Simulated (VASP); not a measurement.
# HfN (Fm-3m) in VASP: further runs

HfN is run at these levels: PBE; tasks: single point.

All numbers are computed with VASP 6.6.1; they aren't measurements. Logs are shortened: lines on timing, memory, paths and dates and some standing lists are left out, and cuts for length are marked.

## 1. The cell of the first run

Symmetry: Fm-3m, No. 225, cubic system. Conventional cell: a = 4.545 Å, b = 4.545 Å, c = 4.545 Å, α = 90.00°, β = 90.00°, γ = 90.00°. Within 3.0 Å of Hf (site symmetry m-3m) lie 6 N at 2.27 Å. Within 3.0 Å of N (site symmetry m-3m) lie 6 Hf at 2.27 Å.

## 2. Single point, PBE, non-collinear spin, zero start, spin-orbit coupling

Input file INCAR:

```
PREC = Accurate ; ENCUT = 520
EDIFF = 1E-6 ; ISMEAR = 0
SIGMA = 0.05 ; LREAL = F
LASPH = T ; NELM = 150
ALGO = Normal ; ISIF = 2
LWAVE = F ; LCHARG = F
MAGMOM = 0 0 0 0 0 0 ; LORBIT = 11
LSORBIT = T ; GGA_COMPAT = F
LORBMOM = T ; LMAXMIX = 4
GGA = PE ; NBANDS = 27
```

Input file KPOINTS:

```
regular mesh
0
Gamma
  15 15 15
```

Input file POSCAR:

```
HfN
1.0
    0.0000000000      2.2726372262      2.2726372262
    2.2726372262      0.0000000000      2.2726372262
    2.2726372262      2.2726372262      0.0000000000
Hf N
1 1
Direct
    0.5000000000      0.5000000000      0.5000000000
    0.0000000000      0.0000000000      0.0000000000
```

Potentials or basis: VASP PAW PBE potentials, release 64 (Hf_pv, N).

The run is started by

```
$ cat potpaw_PBE.64/Hf_pv/POTCAR potpaw_PBE.64/N/POTCAR > POTCAR
$ mpirun -np 1 vasp_ncl > vasp.out
```

OUTCAR:

```text
PREC = Accurate
   ENCUT = 520
   EDIFF = 1E-6
   ISMEAR = 0
   LREAL = F
   LASPH = T
   NELM = 150
   ISIF = 2
   LORBIT = 11
   LSORBIT = T
   GGA = PE

 ion  position               nearest neighbor table
   1  0.500  0.500  0.500-   2 2.27   2 2.27   2 2.27   2 2.27   2 2.27   2 2.27
   2  0.000  0.000  0.000-   1 2.27   1 2.27   1 2.27   1 2.27   1 2.27   1 2.27

  LATTYP: Found a face centered cubic cell.
 ALAT       =     4.5452744524

  Lattice vectors:

 A1 = (   0.0000000000,   2.2726372262,   2.2726372262)
 A2 = (   2.2726372262,   0.0000000000,   2.2726372262)
 A3 = (   2.2726372262,   2.2726372262,   0.0000000000)

Analysis of symmetry for initial positions (statically):
=====================================================================
 Subroutine PRICEL returns:
 Original cell was already a primitive cell.

 Routine SETGRP: Setting up the symmetry group for a
 face centered cubic supercell.

 Subroutine GETGRP returns: Found 48 space group operations
 (whereof 48 operations were pure point group operations)
 out of a pool of 48 trial point group operations.

The static configuration has the point symmetry O_h .

Analysis of symmetry for dynamics (positions and initial velocities):
=====================================================================
 Subroutine PRICEL returns:
 Original cell was already a primitive cell.

 Routine SETGRP: Setting up the symmetry group for a
 face centered cubic supercell.

 Subroutine GETGRP returns: Found 48 space group operations
 (whereof 48 operations were pure point group operations)
 out of a pool of 48 trial point group operations.

The dynamic configuration has the point symmetry O_h .

Analysis of structural, dynamic, and magnetic symmetry:
=====================================================================
 Subroutine PRICEL returns:
 Original cell was already a primitive cell.

 Routine SETGRP: Setting up the symmetry group for a
 face centered cubic supercell.

 Subroutine GETGRP returns: Found 48 space group operations
 (whereof 48 operations were pure point group operations)
 out of a pool of 48 trial point group operations.

The overall configuration has the point symmetry O_h .

 Subroutine INISYM returns: Found 48 space group operations
 (whereof 48 operations are pure point group operations),
 and found     1 'primitive' translations

[... 897 lines left out ...]
 -----------------------------------------------------------------------------------
    total drift:                               -0.000000     -0.000000     -0.000000

  FREE ENERGIE OF THE ION-ELECTRON SYSTEM (eV)
  ---------------------------------------------------
  free  energy   TOTEN  =       -22.4089044379 eV

  energy  without entropy=      -22.4081879215  energy(sigma->0) =      -22.40854618

 orbital moment (x)

 # of ion     p       d       tot
 ----------------------------------------
  1         0.000   0.000   0.000
  2         0.000   0.000   0.000
 ----------------------------------------
            0.000   0.000   0.000

 orbital moment (y)

 # of ion     p       d       tot
 ----------------------------------------
  1         0.000   0.000   0.000
  2         0.000   0.000   0.000
 ----------------------------------------
            0.000   0.000   0.000

 orbital moment (z)

 # of ion     p       d       tot
 ----------------------------------------
  1         0.000   0.000   0.000
  2         0.000   0.000   0.000
 ----------------------------------------
            0.000   0.000   0.000

 Spin-Orbit-Coupling matrix elements

 Ion:    1  E_soc:     -1.2922930
 l=   1
     0.0000000    -0.2079663    -0.2079663
    -0.2079663     0.0000000    -0.2079663
    -0.2079663    -0.2079663     0.0000000
 l=   2
     0.0000000    -0.0021544     0.0000000    -0.0021544    -0.0052614
    -0.0021544     0.0000000    -0.0039461    -0.0021544    -0.0013154
     0.0000000    -0.0039461     0.0000000    -0.0039461     0.0000000
    -0.0021544    -0.0021544    -0.0039461     0.0000000    -0.0013154
    -0.0052614    -0.0013154     0.0000000    -0.0013154     0.0000000
 l=   3
     0.0000000     0.0000000     0.0000000     0.0000000     0.0000000     0.0000000     0.0000000
     0.0000000     0.0000000     0.0000000     0.0000000     0.0000000     0.0000000     0.0000000
     0.0000000     0.0000000     0.0000000     0.0000000     0.0000000     0.0000000     0.0000000
     0.0000000     0.0000000     0.0000000     0.0000000     0.0000000     0.0000000     0.0000000
     0.0000000     0.0000000     0.0000000     0.0000000     0.0000000     0.0000000     0.0000000
     0.0000000     0.0000000     0.0000000     0.0000000     0.0000000     0.0000000     0.0000000
     0.0000000     0.0000000     0.0000000     0.0000000     0.0000000     0.0000000     0.0000000

 Ion:    2  E_soc:     -0.0003967
 l=   1
     0.0000000    -0.0000661    -0.0000661
    -0.0000661     0.0000000    -0.0000661
    -0.0000661    -0.0000661     0.0000000
 l=   2
     0.0000000     0.0000000     0.0000000     0.0000000     0.0000000
     0.0000000     0.0000000     0.0000000     0.0000000     0.0000000
     0.0000000     0.0000000     0.0000000     0.0000000     0.0000000
     0.0000000     0.0000000     0.0000000     0.0000000     0.0000000
     0.0000000     0.0000000     0.0000000     0.0000000     0.0000000
 l=   3
     0.0000000     0.0000000     0.0000000     0.0000000     0.0000000     0.0000000     0.0000000
     0.0000000     0.0000000     0.0000000     0.0000000     0.0000000     0.0000000     0.0000000
     0.0000000     0.0000000     0.0000000     0.0000000     0.0000000     0.0000000     0.0000000
     0.0000000     0.0000000     0.0000000     0.0000000     0.0000000     0.0000000     0.0000000
     0.0000000     0.0000000     0.0000000     0.0000000     0.0000000     0.0000000     0.0000000
     0.0000000     0.0000000     0.0000000     0.0000000     0.0000000     0.0000000     0.0000000
     0.0000000     0.0000000     0.0000000     0.0000000     0.0000000     0.0000000     0.0000000

 total charge

# of ion       s       p       d       tot
------------------------------------------
    1        0.286   6.599   1.738   8.623
    2        1.233   2.497   0.000   3.731
--------------------------------------------------
tot          1.519   9.097   1.738  12.354

 magnetization (x)

# of ion       s       p       d       tot
------------------------------------------
    1        0.000   0.000   0.000   0.000
    2       -0.000   0.000   0.000   0.000
--------------------------------------------------
tot          0.000   0.000   0.000   0.000

 magnetization (y)

# of ion       s       p       d       tot
------------------------------------------
    1        0.000   0.000   0.000   0.000
    2       -0.000   0.000   0.000  -0.000
--------------------------------------------------
tot          0.000   0.000   0.000   0.000

 magnetization (z)

# of ion       s       p       d       tot
------------------------------------------
    1        0.000   0.000   0.000   0.000
    2        0.000   0.000   0.000   0.000
--------------------------------------------------
tot          0.000   0.000   0.000   0.000
```

stdout:

```text
POSCAR found type information on POSCAR HfN
 POSCAR found :  2 types and       2 ions
 scaLAPACK will be used
 LDA part: xc-table for (Slater+PW92), standard interpolation
 POSCAR, INCAR and KPOINTS ok, starting setup
 FFT: planning ... GRIDC
 FFT: planning ... GRID_SOFT
 FFT: planning ... GRID
 WAVECAR not read
 entering main loop
```

Run time: 1.7 min. Hardware: 1 thread of Intel Xeon 8481C, shared host; peak memory 0.27 GiB.

Results:

```yaml
Free_energy: -22.4089 eV
Pressure: -1.7 GPa
Net_moment: 0.00 μB per cell
Valence_electrons_inside_the_program's_atomic_spheres: Hf 8.62; N 3.73
```

Moments on the atoms (μB; x, y, z):
```
Hf  0.00 0.00 0.00
N   0.00 0.00 0.00
```

## 3. Single point, PBE, non-collinear spin, zero start, spin-orbit coupling

Input file INCAR:

```
PREC = Accurate ; ENCUT = 520
EDIFF = 1E-6 ; ISMEAR = 1
SIGMA = 0.15 ; LREAL = False
LASPH = True ; NELM = 150
ALGO = Normal ; ISIF = 2
LWAVE = False ; LCHARG = False
MAGMOM = 0 0 0 0 0 0 ; LORBIT = 11
LSORBIT = True ; GGA_COMPAT = False
LORBMOM = True ; LMAXMIX = 4
GGA = PE ; NBANDS = 27
```

Input file KPOINTS:

```
regular mesh
0
Gamma
  12 12 12
```

Input file POSCAR:

```
HfN
1.0
    0.0000000000      2.2726372263      2.2726372263
    2.2726372263      0.0000000000      2.2726372263
    2.2726372263      2.2726372263      0.0000000000
Hf N
1 1
Direct
    0.5000000000      0.5000000000      0.5000000000
    0.0000000000      0.0000000000      0.0000000000
```

Potentials or basis: VASP PAW PBE potentials, release 64 (Hf_pv, N).

The run is started by

```
$ cat potpaw_PBE.64/Hf_pv/POTCAR potpaw_PBE.64/N/POTCAR > POTCAR
$ mpirun -np 1 vasp_ncl > vasp.out
```

OUTCAR:

```text
PREC = Accurate
   ENCUT = 520
   EDIFF = 1E-6
   ISMEAR = 1
   LREAL = False
   LASPH = True
   NELM = 150
   ISIF = 2
   LORBIT = 11
   LSORBIT = True
   GGA = PE

 ion  position               nearest neighbor table
   1  0.500  0.500  0.500-   2 2.27   2 2.27   2 2.27   2 2.27   2 2.27   2 2.27
   2  0.000  0.000  0.000-   1 2.27   1 2.27   1 2.27   1 2.27   1 2.27   1 2.27

  LATTYP: Found a face centered cubic cell.
 ALAT       =     4.5452744526

  Lattice vectors:

 A1 = (   0.0000000000,   2.2726372263,   2.2726372263)
 A2 = (   2.2726372263,   0.0000000000,   2.2726372263)
 A3 = (   2.2726372263,   2.2726372263,   0.0000000000)

Analysis of symmetry for initial positions (statically):
=====================================================================
 Subroutine PRICEL returns:
 Original cell was already a primitive cell.

 Routine SETGRP: Setting up the symmetry group for a
 face centered cubic supercell.

 Subroutine GETGRP returns: Found 48 space group operations
 (whereof 48 operations were pure point group operations)
 out of a pool of 48 trial point group operations.

The static configuration has the point symmetry O_h .

[... 982 lines left out ...]
     0.0000000     0.0000000     0.0000000     0.0000000     0.0000000     0.0000000     0.0000000
     0.0000000     0.0000000     0.0000000     0.0000000     0.0000000     0.0000000     0.0000000
     0.0000000     0.0000000     0.0000000     0.0000000     0.0000000     0.0000000     0.0000000
     0.0000000     0.0000000     0.0000000     0.0000000     0.0000000     0.0000000     0.0000000

 Ion:    2  E_soc:     -0.0003936
 l=   1
     0.0000000    -0.0000656    -0.0000656
    -0.0000656     0.0000000    -0.0000656
    -0.0000656    -0.0000656     0.0000000
 l=   2
     0.0000000     0.0000000     0.0000000     0.0000000     0.0000000
     0.0000000     0.0000000     0.0000000     0.0000000     0.0000000
     0.0000000     0.0000000     0.0000000     0.0000000     0.0000000
     0.0000000     0.0000000     0.0000000     0.0000000     0.0000000
     0.0000000     0.0000000     0.0000000     0.0000000     0.0000000
 l=   3
     0.0000000     0.0000000     0.0000000     0.0000000     0.0000000     0.0000000     0.0000000
     0.0000000     0.0000000     0.0000000     0.0000000     0.0000000     0.0000000     0.0000000
     0.0000000     0.0000000     0.0000000     0.0000000     0.0000000     0.0000000     0.0000000
     0.0000000     0.0000000     0.0000000     0.0000000     0.0000000     0.0000000     0.0000000
     0.0000000     0.0000000     0.0000000     0.0000000     0.0000000     0.0000000     0.0000000
     0.0000000     0.0000000     0.0000000     0.0000000     0.0000000     0.0000000     0.0000000
     0.0000000     0.0000000     0.0000000     0.0000000     0.0000000     0.0000000     0.0000000

 total charge

# of ion       s       p       d       tot
------------------------------------------
    1        0.286   6.599   1.739   8.624
    2        1.233   2.497   0.000   3.730
--------------------------------------------------
tot          1.519   9.096   1.739  12.354

 magnetization (x)

# of ion       s       p       d       tot
------------------------------------------
    1        0.000  -0.000   0.000   0.000
    2       -0.000   0.000   0.000   0.000
--------------------------------------------------
tot          0.000   0.000   0.000   0.000

 magnetization (y)

# of ion       s       p       d       tot
------------------------------------------
    1        0.000   0.000   0.000   0.000
    2        0.000  -0.000   0.000  -0.000
--------------------------------------------------
tot          0.000  -0.000   0.000  -0.000

 magnetization (z)

# of ion       s       p       d       tot
------------------------------------------
    1       -0.000   0.000   0.000  -0.000
    2       -0.000   0.000   0.000   0.000
--------------------------------------------------
tot         -0.000   0.000   0.000   0.000
```

OSZICAR:

```text
N       E                     dE             d eps       ncg     rms          rms(c)
DAV:   1     0.547382456870E+02    0.54738E+02   -0.80186E+03  3904   0.111E+03
DAV:   2    -0.221383701388E+02   -0.76877E+02   -0.72233E+02  4863   0.288E+02
DAV:   3    -0.254167518544E+02   -0.32784E+01   -0.32497E+01  4790   0.468E+01
DAV:   4    -0.254379627679E+02   -0.21211E-01   -0.21194E-01  4466   0.400E+00
DAV:   5    -0.254381251466E+02   -0.16238E-03   -0.16237E-03  4618   0.324E-01    0.532E+01
DAV:   6    -0.225113440642E+02    0.29268E+01   -0.88148E+00  4421   0.232E+01    0.421E+01
DAV:   7    -0.224421387151E+02    0.69205E-01   -0.63543E-01  4329   0.687E+00    0.276E+01
DAV:   8    -0.224260803502E+02    0.16058E-01   -0.13960E-01  4441   0.312E+00    0.953E+00
DAV:   9    -0.224173996193E+02    0.86807E-02   -0.14946E-02  4555   0.954E-01    0.215E+00
DAV:  10    -0.224156930755E+02    0.17065E-02   -0.66399E-03  4370   0.638E-01    0.131E+00
DAV:  11    -0.224156222276E+02    0.70848E-04   -0.45519E-04  4657   0.201E-01    0.663E-02
DAV:  12    -0.224156236509E+02   -0.14233E-05   -0.25782E-05  4331   0.445E-02    0.432E-02
DAV:  13    -0.224156213674E+02    0.22835E-05   -0.56023E-06  4493   0.211E-02    0.426E-02
DAV:  14    -0.224156213681E+02   -0.69576E-09   -0.76849E-07  2634   0.896E-03
   1 F= -.22415621E+02 E0= -.22415959E+02  d E =0.101222E-02  mag=    -0.0000    -0.0000    -0.0000
```

stdout:

```text
POSCAR found type information on POSCAR HfN
 POSCAR found :  2 types and       2 ions
 scaLAPACK will be used
 LDA part: xc-table for (Slater+PW92), standard interpolation
 POSCAR, INCAR and KPOINTS ok, starting setup
 FFT: planning ... GRIDC
 FFT: planning ... GRID_SOFT
 FFT: planning ... GRID
 WAVECAR not read
 entering main loop
```

Wall time 87 s (1 thread of Oxide Virtual Turin-like, shared host); peak memory 0.21 GiB.

What came out:

```
Free energy                                           : -22.4156 eV
Pressure                                              : -1.8 GPa
Net moment                                            : 0.00 μB per cell
Valence electrons inside the program's atomic spheres : Hf 8.62; N 3.73
```

Moments on the atoms (μB; x, y, z):
```
Hf  0.00 0.00 0.00
N   0.00 0.00 0.00
```

## 4. Single point, PBE, non-collinear spin, zero start, spin-orbit coupling

Input file INCAR:

```
PREC = Accurate ; ENCUT = 520
EDIFF = 1E-6 ; ISMEAR = 0
SIGMA = 0.05 ; LREAL = False
LASPH = True ; NELM = 150
ALGO = Normal ; ISIF = 2
LWAVE = False ; LCHARG = False
LNONCOLLINEAR = True ; MAGMOM = 0 0 0 0 0 0
LORBIT = 11 ; LSORBIT = True
GGA_COMPAT = False ; LORBMOM = True
LMAXMIX = 4 ; GGA = PE
NBANDS = 27
```

Input file KPOINTS:

```
regular mesh
0
Gamma
  15 15 15
```

POSCAR is that of step 3.

The run is started by

```
$ cat potpaw_PBE.64/Hf_pv/POTCAR potpaw_PBE.64/N/POTCAR > POTCAR
$ mpirun -np 1 vasp_ncl > vasp.out
```

Wall time 2.4 min (1 thread of Oxide Virtual Turin-like, shared host); peak memory 0.24 GiB.

It converged, with:

```yaml
Free_energy: -22.4089 eV
Pressure: -1.7 GPa
Net_moment: 0.00 μB per cell
Valence_electrons_inside_the_program's_atomic_spheres: Hf 8.62; N 3.73
```

Moments on the atoms (μB; x, y, z):
```
Hf  0.00 0.00 0.00
N   0.00 0.00 0.00
```
